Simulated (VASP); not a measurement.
Here is a VASP 6.6.1 calculation.

The input INCAR:

```
PREC = Accurate
ENCUT = 520
EDIFF = 1E-6
ISMEAR = 0
SIGMA = 0.15
LREAL = False
LASPH = True
NELM = 60
ALGO = Fast
ISIF = 2
LWAVE = False
LCHARG = True
GGA = PS
LELF = True
LVHAR = True
NBANDS = 10
```

File KPOINTS:

```
Automatic mesh
0
Gamma
  22 22 22
```

POSCAR

```
Ir
1.0
    0.0000000000      1.8621090000      1.9484955000
    1.8621090000      0.0000000000      1.9484955000
    1.8621090000      1.8621090000      0.0000000000
Ir
1
Direct
    0.0000000000      0.0000000000      0.0000000000
```

Potentials or basis: VASP PAW PBE potentials, release 64 (Ir).

Run with:

```console
$ cat potpaw_PBE.64/Ir/POTCAR > POTCAR
$ mpirun -np 1 vasp_std > vasp.out
```

(1) Estimate the band gap on the k mesh.

(2) What does it give for the pressure?

Answers

(1) zero (an odd number of electrons rules out a gap without spin polarisation).

(2) 20.3 GPa.

Caveat: the cell differs from its parent crystal (strain -0.030 along x and y, +0.015 along z); the stress differs along the axes, from 7 to 27 GPa; the PAW data sets were made with another functional, which shifts forces and pressure a little; spin-orbit coupling is left out, which moves the levels of the heavy elements.

Timing: the PBEsol single point behind this took 53 s on one MPI rank of Intel Xeon 6975P-C (Granite Rapids). The host was shared, so the time is rough.
